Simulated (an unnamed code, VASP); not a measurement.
## Two plane-wave programs on LiHF2

```
Li H F
1.0
     1.46698    0.84696    4.36669
    -1.46698    0.84696    4.36669
     0.00000   -1.69393    4.36669
Li H F
1 1 2
Direct
  0.00000 0.00000 0.00000
  0.50000 0.50000 0.50000
  0.41330 0.41330 0.41330
  0.58670 0.58670 0.58670
```

Alike in both runs: task relaxation of cell and atoms; functional PBEsol; k mesh 10 × 10 × 10; no spin polarisation.

|  | VASP | unnamed code |
| --- | --- | --- |
| version | VASP 6.6.1 | unnamed code |
| potentials or method | VASP PAW PBE potentials, release 64 (Li_sv, H, F) | PAW with the unnamed code's default frozen-core files, scalar-relativistic |
| plane-wave cutoff (eV) | 600 | 420 |
| occupations | gaussian, width 0.01 eV | fixed |
| valence electrons in the cell | 18 | 18 |

The unnamed code gave:

```
relaxed volume (Å³/atom)                                                      : 8.48
relaxed length of the cell vector where the two differ most in proportion (Å) : 4.708
```

Task: Estimate VASP's values.

Result: Relaxed volume (Å³/atom): 8.39; relaxed length of the cell vector where the two differ most in proportion (Å): 4.706.

VASP's potentials were made for PBE, not for PBEsol.

Noted on VASP's run: the cutoff is under 1.25 times that of the potentials, so the pressure is a little rough.

Cost of the runs:

- unnamed code: 14 s of wall time on 2 threads of an Intel Xeon Platinum 8175M (Skylake/Cascade Lake), started by `dft run input.yaml --threads 2 --pin off --max-ram 6144MiB --backend cpu --events-out ev --progress --plain --runs-dir out`.

Each run was timed once on a host shared with other jobs, which can slow it. The unnamed code's time covers its whole relaxation, of 10 steps. The unnamed code was a development build. These times show the scale of the cost.
